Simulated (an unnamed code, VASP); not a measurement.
**One calculation of KTaO3, two programs**

File POSCAR:

```
KTaO3
1.0
    4.0981655192     -0.6304870029     -0.6304870029
   -0.6304870029      4.0981655192     -0.6304870029
   -0.6304870029     -0.6304870029      4.0981655192
K Ta O
1 1 3
Direct
    0.5000000000      0.5000000000      0.5000000000
    0.0000000000      0.0000000000      0.0000000000
    0.5000000000      0.0000000000      0.0000000000
    0.0000000000      0.5000000000      0.0000000000
    0.0000000000      0.0000000000      0.5000000000
```

The input INCAR.step1:

```
SYSTEM = KTaO3
PREC = Accurate
ENCUT = 520
ISMEAR = 0
SIGMA = 0.05
LREAL = .FALSE.
LASPH = .TRUE.
NELM = 60
NBANDS = 27
GGA = PE
ALGO = Normal
EDIFF = 1E-4
LWAVE = .TRUE.
LCHARG = .FALSE.
```

File INCAR.step2:

```
SYSTEM = KTaO3
PREC = Accurate
ENCUT = 520
EDIFF = 1E-7
ISMEAR = 0
SIGMA = 0.05
LREAL = .FALSE.
LASPH = .TRUE.
NELM = 60
ALGO = Normal
ISIF = 2
LWAVE = .FALSE.
LCHARG = .FALSE.
METAGGA = R2SCAN
LMIXTAU = .TRUE.
NBANDS = 27
ISTART = 1
```

KPOINTS

```
Automatic mesh
0
G
  6 6 6
  0 0 0
```

Input for the unnamed code:

```yaml
crystal:
  lattice:
    - [4.0981655192, -0.6304870029, -0.6304870029]
    - [-0.6304870029, 4.0981655192, -0.6304870029]
    - [-0.6304870029, -0.6304870029, 4.0981655192]
  atoms:
    - { symbol: K, position: [0.5, 0.5, 0.5] }
    - { symbol: Ta, position: [0.0, 0.0, 0.0] }
    - { symbol: O, position: [0.5, 0.0, 0.0] }
    - { symbol: O, position: [0.0, 0.5, 0.0] }
    - { symbol: O, position: [0.0, 0.0, 0.5] }
basis:
  ecutwfc: 500
kpoints:
  mp_grid: { grid: [6, 6, 6] }
hamiltonian:
  xc: r2scan
scf:
  occupations: { method: gaussian, width: 0.05 }
output:
  forces: true
  stress: true
  eigenvalues: true
```

Alike in both runs: task single point; functional r2SCAN; k mesh 6 × 6 × 6; occupations gaussian, width 0.05 eV; no spin polarisation.

|  | VASP | unnamed code |
| --- | --- | --- |
| version | VASP 6.6.1 | unnamed code |
| potentials or method | VASP PAW PBE potentials, release 64 (K_sv, Ta_pv, O) | scalar-relativistic, plane waves, PAW |
| plane-wave cutoff (eV) | 520 | 500 |
| valence electrons in the cell | 38 | 40 |

The unnamed code gave:

- gap on the k mesh at the Fermi level (eV): none
- pressure (GPa): -0.7
- traceless stress, the component that is largest in VASP (GPa): 34.23

Estimate VASP's values.

gap on the k mesh at the Fermi level (eV): none; pressure (GPa): 0.6; traceless stress, the component that is largest in VASP (GPa): 34.51.

VASP's potentials were made for PBE, not for r2SCAN. A gap of «none» marks a metal or a gap that the smearing closes. With one functional, cell and mesh, what is left measures potentials, basis and numerics. VASP's potentials hold 38 valence electrons a cell and the unnamed code's 40, so a difference there can come from the potentials and not from the codes.

Spin-orbit coupling is off throughout.

Cost of the runs:

|  | unnamed code | VASP |
| --- | --- | --- |
| wall time | 6.1 s | not given |
| run on | 1 thread | 1 core |
| processor | virtual AMD Turin (Zen 5) | Intel Xeon 6975P-C (Granite Rapids) |
| launch command | `dft run input.yaml --threads 1 --pin off --max-ram 2560MiB --backend cpu --events-out ev --progress --plain --runs-dir out` | `mpirun -np 1 vasp_std > vasp.out` |

Each run was timed once on a host shared with other jobs, which can slow it. A time includes anything else that the run computed. The unnamed code was a development build.
